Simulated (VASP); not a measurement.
Set up this calculation in VASP 6.6.1, as the native input.

```
Task                   : single point
Functional             : PBE
Potentials or basis    : VASP PAW PBE potentials, release 64 (Ru_pv, Rh_pv)
Cutoff                 : 500 eV
k mesh                 : 9 × 9 × 9
Occupations            : fermi-dirac, width 0.1 eV
Spin                   : no spin polarisation
Dipole correction      : no
Further INCAR settings : ALGO = Normal; EDIFF = 1e-06; NBANDS = 53
```

The structure of RuRh2 lies in POSCAR:

```
RuRh2
1.0
    0.0000000000      3.3028530000      3.3028530000
    3.3028530000      0.0000000000      3.3028530000
    3.3028530000      3.3028530000      0.0000000000
Ru Rh
2 4
Direct
    0.0000000000      0.0000000000      0.0000000000
    0.2500000000      0.2500000000      0.2500000000
    0.6250000000      0.6250000000      0.6250000000
    0.1250000000      0.6250000000      0.6250000000
    0.6250000000      0.6250000000      0.1250000000
    0.6250000000      0.1250000000      0.6250000000
```

The input as run:

INCAR

```
SYSTEM = RuRh2
PREC = Accurate
ENCUT = 500
EDIFF = 1E-6
ISMEAR = -1
SIGMA = 0.1
LREAL = .FALSE.
LASPH = .TRUE.
NELM = 120
ALGO = Normal
ISIF = 2
LWAVE = .FALSE.
LCHARG = .TRUE.
GGA = PE
LELF = .TRUE.
LVHAR = .TRUE.
NBANDS = 53
GGA_COMPAT = .FALSE.
```

KPOINTS

```
regular mesh
0
G
  9 9 9
  0 0 0
```

Potentials or basis: VASP PAW PBE potentials, release 64 (Ru_pv, Rh_pv).

Run with:

```sh
$ cat potpaw_PBE.64/Ru_pv/POTCAR potpaw_PBE.64/Rh_pv/POTCAR > POTCAR
$ mpirun -np 1 vasp_std > vasp.out
```

It gave:

```yaml
Pressure: 85.0 GPa
Band_gap_on_the_k_mesh: zero (bands 44 and 45 overlap by 0.59 eV)
```

Caveat: the cell stands under pressure.

Wall time 4.1 min on 1 thread of Intel Xeon 8481C, with other jobs on the host, peak memory 0.25 GiB.
